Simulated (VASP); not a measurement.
Write the native input for VASP 6.6.1 that does the following.

```yaml
Task: single point
Functional: PBE
Potentials_or_basis: VASP PAW PBE potentials, release 64 (Si, W_sv)
Cutoff: 500 eV
k_mesh: 6 × 6 × 6
Occupations: gaussian, width 0.2 eV
Spin: no spin polarisation
Dipole_correction: no
Further_INCAR_settings: ALGO = Normal; EDIFF = 1e-06; NBANDS = 23
```

The structure of Si4W lies in POSCAR:

```
Si4W
1.0
   -1.6390536690      1.6390536690      7.2791987632
    1.6390536690     -1.6390536690      7.2791987632
    1.6390536690      1.6390536690     -7.2791987632
Si W
4 1
Direct
    0.5892503712      0.5892503712      0.0000000000
    0.4107496288      0.4107496288      0.0000000000
    0.2500000000      0.7500000000      0.5000000000
    0.7500000000      0.2500000000      0.5000000000
    0.0000000000      0.0000000000      0.0000000000
```

One way to write it, as run:

INCAR

```
  ALGO = Normal
  EDIFF = 1E-6
  ENCUT = 500
  GGA = PE
  GGA_COMPAT = F
  ISIF = 2
  ISMEAR = 0
  LASPH = T
  LCHARG = F
  LREAL = F
  LWAVE = F
  NBANDS = 23
  NELM = 120
  PREC = Accurate
  SIGMA = 0.2
```

KPOINTS

```
k-points
0
Gamma
  6 6 6
```

Potentials or basis: VASP PAW PBE potentials, release 64 (Si, W_sv).

Launch:

```sh
$ cat potpaw_PBE.64/Si/POTCAR potpaw_PBE.64/W_sv/POTCAR > POTCAR
$ mpirun -np 1 vasp_std > vasp.out
```

Results of the run:

```json
{"Pressure": "0.1 GPa", "Band gap on the k mesh": "zero (bands 15 and 16 overlap by 1.39 eV)"}
```

Caveat: spin-orbit coupling is left out, which moves the levels of the heavy elements.

Wall time 2.4 min on 1 thread of Intel(R) Xeon(R) Processor (Emerald Rapids), on a shared host, peak memory 0.42 GiB.
